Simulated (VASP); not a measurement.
Write the native input for VASP 6.6.1 that does the following.

```yaml
Task: single point
Functional: PBE
Dispersion: D3(BJ)
Potentials_or_basis: VASP PAW PBE potentials, release 64 (W_sv)
Cutoff: 400 eV
k_mesh: 10 × 10 × 1
Occupations: methfessel-paxton, width 0.1 eV
Spin: no spin polarisation
Dipole_correction: yes
Further_INCAR_settings: ALGO = Normal; EDIFF = 1e-06; NBANDS = 36; NELMDL = -8
```

The structure of W lies in POSCAR:

```
W
1.0
    3.2288346157      0.0000000000      0.0000000000
    0.0000000000      3.2288346157      0.0000000000
    0.0000000000      0.0000000000     25.1184629483
W
4
Direct
    0.0000000000      0.0000000000      0.5589329883
    0.5000000000      0.5000000000      0.6171276452
    0.0000000000      0.0000000000      0.6831731552
    0.5000000000      0.5000000000      0.7364928438
```

The input as run:

INCAR

```
SYSTEM = W
ALGO = Normal
DIPOL = 0.5 0.5 0.649
EDIFF = 1E-6
ENCUT = 400
GGA = PE
GGA_COMPAT = .False.
IDIPOL = 3
ISIF = 2
ISMEAR = 1
IVDW = 12
LASPH = .True.
LCHARG = .False.
LDIPOL = .True.
LREAL = .False.
LWAVE = .False.
NBANDS = 36
NELM = 120
NELMDL = -8
PREC = Accurate
SIGMA = 0.1
```

KPOINTS

```
k-points
0
Gamma
  10 10 1
  0 0 0
```

Potentials or basis: VASP PAW PBE potentials, release 64 (W_sv).

Launch:

```bash
$ cat potpaw_PBE.64/W_sv/POTCAR > POTCAR
$ mpirun -np 1 vasp_std > vasp.out
```

It gave:

The largest force is 1.754 eV/Å, the band gap on the k mesh is zero (bands 28 and 29 overlap by 1.63 eV) and the dispersion energy per atom is -0.406 eV.

Caveat: spin-orbit coupling is left out, which moves the levels of the heavy elements.

It took 5.4 min on 1 thread of Intel Xeon 8481C (shared host), peak memory 0.34 GiB.
